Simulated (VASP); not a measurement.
**W: relaxation of cell and atoms with PBE**

W:

```
W
1.0
     2.60505    0.00000    0.00000
    -1.30252    2.25604    0.00000
     0.00000    0.00000    4.48936
W
2
Direct
  0.33333 0.66667 0.25000
  0.66667 0.33333 0.75000
```

This isn't the form of W at room conditions, which is bcc.

```
Program                : VASP 6.6.1
Task                   : relaxation of cell and atoms
Functional             : PBE
Potentials or basis    : VASP PAW PBE potentials, release 64 (W_sv)
Cutoff                 : 600 eV
k mesh                 : 17 × 17 × 9
Occupations            : fermi-dirac, width 0.08 eV
Spin                   : no spin polarisation
Target pressure        : 97 GPa
Dipole correction      : no
Further INCAR settings : ALGO = Normal; EDIFF = 1e-06; IBRION = 2; EDIFFG = -0.005; NSW = 32; ISIF = 3
```

| Item | Value |
| --- | --- |
| Relaxed volume | 13.24 Å³/atom |
| Relaxed cell | a = 2.608 Å, b = 2.608 Å, c = 4.496 Å, α = 90.00°, β = 90.00°, γ = 120.00° |
| Space group after relaxing (to 0.1 Å) | P6_3/mmc (No. 194) |
| Energy change on relaxing (the run minimises the enthalpy) | -30.0 meV/atom |
| Ionic steps | 5 |
| Pressure after relaxing | 97.0 GPa |
| Band gap on the k mesh | zero (bands 14 and 15 overlap by 2.26 eV) |

Step by step:
```tsv
step	energy change (eV)	largest force (eV/Å)	pressure (GPa)	volume (Å³)
1	0.0000	0.0000	99.37	26.38
2	-0.4244	0.0000	82.10	27.14
3	-0.0605	0.0000	96.98	26.48
4	-0.0593	0.0000	97.02	26.48
5	-0.0599	0.0000	97.03	26.48
```

Final structure:
```xyz
2
Lattice="2.6080 0.0000 0.0000 -1.3040 2.2586 0.0000 0.0000 0.0000 4.4956" Properties=species:S:1:pos:R:3 pbc="T T T"
W     0.0000    1.5058    1.1239
W     1.3040    0.7529    3.3717
```

Levels at points of the mesh, in eV from the Fermi level:
```
           k point  band 12  band 13  band 14  band 15  band 16  band 17
(0.00, 0.00, 0.00)    -0.85    -0.85     0.05     0.05     0.81     2.11
```

It took 100 s on 1 thread of Intel(R) Xeon(R) Platinum 8488C (Sapphire Rapids), with other jobs on the host, peak memory 0.22 GiB.

Caveat: the cell is relaxed towards a set pressure, so the run minimises the enthalpy, not the energy; spin-orbit coupling is left out, which moves the levels of the heavy elements.
